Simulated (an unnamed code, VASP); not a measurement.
One calculation of Te2Mo, two programs

```xyz
6
Lattice="3.5567 0.0000 0.0000 -1.7783 3.0802 0.0000 0.0000 0.0000 15.6382" Properties=species:S:1:pos:R:3 pbc="T T T"
Te    0.0000    2.0534    9.9204
Te    1.7783    1.0267    2.1013
Te    1.7783    1.0267    5.7179
Te    0.0000    2.0534   13.5370
Mo    0.0000    2.0534    3.9096
Mo    1.7783    1.0267   11.7287
```

Change from the starting cell: strain along c alone, the other axes held, atoms relaxed: +2.0 %.

Alike in both runs: functional PBE; k mesh 12 × 12 × 2; occupations gaussian, width 0.02 eV; no spin polarisation.

The unnamed code relaxed the structure, and its values are those at the end. VASP's run is a single point on that final structure, the one shown.

|  | VASP | unnamed code |
| --- | --- | --- |
| version | VASP 6.6.1 | unnamed code |
| potentials or method | VASP PAW PBE potentials, release 64 (Te, Mo_sv) | scalar-relativistic, plane waves, PAW |
| plane-wave cutoff (eV) | 520 | 420 |
| valence electrons in the cell | 52 | 92 |

|  | VASP | unnamed code | unnamed code less VASP |
| --- | --- | --- | --- |
| gap on the k mesh at the Fermi level (eV) | 1.04 | 1.04 | +0.001 |
| least direct gap on the mesh (eV) | 1.04 | 1.04 | +0.001 |
| pressure (GPa) | 0.0 | 0.0 | -0.01 |
| rms of the force components (eV/Å) | 0.005 | 0.001 | -0.0046 |

VASP's potentials hold 52 valence electrons a cell and the unnamed code's 92, so a difference there can come from the potentials and not from the codes. The unnamed code's warnings: stress scf threshold loose.

Neither program's run includes spin-orbit coupling.

How long it took:

- unnamed code: 60 s of wall time on 1 thread of an Intel Xeon Platinum 8375C (Ice Lake), started by `dft run input.yaml --threads 1 --pin off --max-ram 2560MiB --backend cpu --events-out ev --progress --plain --runs-dir out`.

Each time is that of a single run on a host shared with other jobs, which can slow it. The unnamed code's time covers its whole relaxation, of 5 steps. The unnamed code was a development build.
